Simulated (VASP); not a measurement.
Write the native input for VASP 6.6.1 that does the following.

```
Task                   : single point
Functional             : r2SCAN
Potentials or basis    : VASP PAW PBE potentials, release 64 (Ag)
Cutoff                 : 520 eV
k mesh                 : 24 × 24 × 12
Occupations            : gaussian, width 0.1 eV
Spin                   : no spin polarisation
Dipole correction      : no
Further INCAR settings : ALGO = Normal; EDIFF = 1e-06; NBANDS = 18
```

Ag:

```
Ag
1.0
     2.99079    0.00000    0.00000
    -1.49539    2.59010    0.00000
     0.00000    0.00000    4.66208
Ag
2
Direct
  0.33333 0.66667 0.25000
  0.66667 0.33333 0.75000
```

This cell differs from its parent crystal: biaxial strain in the a-b plane: +3.0 %.

One way to write it, as run:

POSCAR

```
Ag
1.0
    2.9907859376      0.0000000000      0.0000000000
   -1.4953929688      2.5900965992      0.0000000000
    0.0000000000      0.0000000000      4.6620838046
Ag
2
Direct
    0.3333333333      0.6666666667      0.2500000000
    0.6666666667      0.3333333333      0.7500000000
```

INCAR.step1

```
SYSTEM = Ag
ALGO = Normal
EDIFF = 1E-4
ENCUT = 520
GGA = PE
ISMEAR = 0
LASPH = .True.
LCHARG = .False.
LREAL = .False.
LWAVE = .True.
NBANDS = 18
NELM = 100
PREC = Accurate
SIGMA = 0.1
```

INCAR.step2

```
SYSTEM = Ag
ALGO = Normal
EDIFF = 1E-6
ENCUT = 520
ISIF = 2
ISMEAR = 0
ISTART = 1
LASPH = .True.
LCHARG = .False.
LMIXTAU = .True.
LREAL = .False.
LWAVE = .False.
METAGGA = R2SCAN
NBANDS = 18
NELM = 100
PREC = Accurate
SIGMA = 0.1
```

KPOINTS

```
k-points
0
Gamma
  24 24 12
  0 0 0
```

Potentials or basis: VASP PAW PBE potentials, release 64 (Ag).

The run is started by

```sh
$ cat potpaw_PBE.64/Ag/POTCAR > POTCAR
$ cp INCAR.step1 INCAR
$ mpirun -np 1 vasp_std > vasp.out
$ cp INCAR.step2 INCAR
$ mpirun -np 1 vasp_std > vasp.out
```

Results of the run:

```
Pressure               : -3.4 GPa
Band gap on the k mesh : zero (bands 11 and 12 overlap by 7.55 eV)
```

Caveat: the cell differs from its parent crystal (biaxial strain in the a-b plane: +3.0 %); the cell stands under tension; the PAW data sets were made with another functional, which shifts forces and pressure a little.

It took 3.5 min on 1 thread of Intel(R) Xeon(R) 6975P-C (Granite Rapids), on a shared host, peak memory 0.34 GiB.
